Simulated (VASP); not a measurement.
Al:

```xyz
1
Lattice="0.0000 2.0248 2.0248 2.0248 0.0000 2.0248 2.0248 2.0248 0.0000" Properties=species:S:1:pos:R:3 pbc="T T T"
Al    0.0000    0.0000    0.0000
```

| Property | Result |
| --- | --- |
| Program | VASP 6.6.1 |
| Task | relaxation of cell and atoms |
| Functional | PBEsol |
| Potentials or basis | VASP PAW PBE potentials, release 64 (Al) |
| Cutoff | 600 eV |
| k mesh | 17 × 17 × 17 |
| Occupations | fermi-dirac, width 0.05 eV |
| Spin | no spin polarisation |

At the start: pressure -2.0 GPa; volume 16.60 Å³/atom.

How do energy, volume and symmetry change on relaxing?

Over 3 steps the energy falls by 2.6 meV/atom and the volume is 16.19 Å³/atom (-2.5 %); space group Fm-3m (No. 225, to 0.1 Å) before and after.

Step by step:
```
step  energy change (eV)  largest force (eV/Å)  pressure (GPa)  volume (Å³)
   1              0.0000                0.0000           -1.98        16.60
   2             -0.0026                0.0000            0.37        16.12
   3             -0.0026                0.0000            0.00        16.19
```

Final structure:
```yaml
crystal:
  lattice:
    - [0.00000, 2.00771, 2.00771]
    - [2.00771, 0.00000, 2.00771]
    - [2.00771, 2.00771, 0.00000]
  atoms:
    - { symbol: Al, position: [0.00000, 0.00000, 0.00000] }
```

Caveat: the PAW data sets were made with another functional, which shifts forces and pressure a little.

Run time: the PBEsol cell relaxation behind this took 26 s of wall time on one MPI rank of virtual AMD Turin. Command: `mpirun -np 1 vasp_std > vasp.out`. The host was shared, so the time is rough.
